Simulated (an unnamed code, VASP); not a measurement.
## PdSeO: VASP beside the unnamed code

The input INCAR:

```
PREC = Accurate ; ENCUT = 520
EDIFF = 1E-7 ; ISMEAR = -1
SIGMA = 0.02 ; LREAL = False
LASPH = True ; NELM = 80
ALGO = Normal ; ISIF = 2
LWAVE = False ; LCHARG = False
LDIPOL = True ; IDIPOL = 3
DIPOL = 0.5 0.5 0.302 ; GGA = PE
NBANDS = 18
```

Contents of KPOINTS:

```
Automatic mesh
0
Gamma
  12 12 1
```

POSCAR

```
PdSeO
1.0
    3.1712613312      0.0000000000      0.0000000000
   -1.5856306656      2.7738568036      0.0000000000
    0.0000000000      0.0000000000     29.7664869208
Pd O Se
1 1 1
Direct
    0.2224597933      0.4449195865      0.3080534894
    0.8901064136      0.7802128272      0.3428231101
    0.5541004598      0.1082009195      0.2561837490
```

Input for the unnamed code:

```yaml
crystal:
  lattice:
    - [3.1712613312, 0.0, 0.0]
    - [-1.5856306656, 2.7738568036, 0.0]
    - [0.0, 0.0, 29.7664869208]
  atoms:
    - { symbol: Pd, position: [0.2224597933, 0.4449195865, 0.3080534894] }
    - { symbol: O, position: [0.8901064136, 0.7802128272, 0.3428231101] }
    - { symbol: Se, position: [0.5541004598, 0.1082009195, 0.256183749] }
  periodic: [true, true, false]
kpoints:
  mp_grid: { grid: [12, 12, 1] }
  band_path:
    path:
      - [0.0, 0.0, 0.0]
      - [0.5, 0.0, 0.0]
      - [0.3333333333, 0.3333333333, 0.0]
      - [0.2, 0.0, 0.0]
      - [0.260417, -0.130208, 0.0]
    npoints: 1
hamiltonian:
  xc: pbe
scf:
  occupations: { method: fermi_dirac, width: 0.02 }
  n_extra_bands: 4
output:
  forces: true
  stress: true
  eigenvalues: true
  write_density: true
  write_potential: true
  elf: true
  volumetric_format: npy
```

Change from the starting cell: uniaxial_y strain +1.0%.

Alike in both runs: task single point; functional PBE; k mesh 12 × 12 × 1; occupations fermi-dirac, width 0.02 eV; no spin polarisation.

|  | VASP | unnamed code |
| --- | --- | --- |
| version | VASP 6.6.1 | unnamed code |
| potentials or method | VASP PAW PBE potentials, release 64 (Pd, O, Se) | plane waves, PAW |
| plane-wave cutoff (eV) | 520 | 420 |
| valence electrons in the cell | 22 | 40 |

```csv
,VASP,unnamed code,unnamed code less VASP
rms of the force components (eV/Å),0.191,0.180,-0.0110
```

Atom by atom the forces differ by 0.014 eV/Å (rms over components). VASP's potentials hold 22 valence electrons a cell and the unnamed code's 40, so a difference there can come from the potentials and not from the codes.

Cost of the runs:

- unnamed code: 3.7 s of wall time on 4 threads of an AMD EPYC 9R45 (Zen 5), started by `dft run input.yaml --threads 4 --pin off --max-ram 5529MiB --backend cpu --events-out ev --progress --plain --runs-dir out`.

Each time is that of a single run on a host shared with other jobs, which can slow it. A time includes anything else that the run computed. The unnamed code was a development build.
